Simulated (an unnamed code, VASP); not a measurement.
**Ni: VASP beside the unnamed code**

```
Ni
1.0
     1.28048    0.73929    4.18858
    -1.28048    0.73929    4.18858
     0.00000   -1.47858    4.18858
Ni
2
Cartesian
  0.0000 0.0000 9.3913
  0.0000 0.0000 3.1745
```

Alike in both runs: task single point; functional PBE; k mesh 12 × 12 × 12; occupations gaussian, width 0.1 eV; collinear spin.

```csv
,VASP,unnamed code
version,VASP 6.6.1,unnamed code
potentials or method,"VASP PAW PBE potentials, release 64 (Ni)","scalar-relativistic, plane waves, PAW"
plane-wave cutoff (eV),600,420
valence electrons in the cell,20,36
```

```csv
,VASP,unnamed code,unnamed code less VASP
gap on the k mesh at the Fermi level (eV),none,none,-
pressure (GPa),-13.5,-13.6,-0.09
"traceless stress, the component that is largest in VASP (GPa)",-0.16,-0.17,-0.013
rms of the force components (eV/Å),0.224,0.227,+0.0032
net moment per atom (μB),0.68,0.69,+0.009
size of the moment on the site where the two differ most (μB),0.70,0.74,+0.035
```

Site moments also hang on the region over which each program counts them. Atom by atom the forces differ by 0.003 eV/Å (rms over components). A gap of «none» marks a metal or a gap that the smearing closes. VASP's potentials hold 20 valence electrons a cell and the unnamed code's 36, so a difference there can come from the potentials and not from the codes.

How long it took:

|  | VASP | unnamed code |
| --- | --- | --- |
| wall time | not given | 6.5 s |
| run on | 1 core | 2 threads |
| processor | virtual AMD Turin | AMD EPYC 9R14 (Zen 4) |
| launch command | `mpirun -np 1 vasp_std > vasp.out` | `dft run input.yaml --threads 2 --pin off --max-ram 5120MiB --backend cpu --events-out ev --progress --plain --runs-dir out` |

Each time is that of a single run on a shared host, so it is rough. A time includes anything else that the run computed. The unnamed code was a development build.
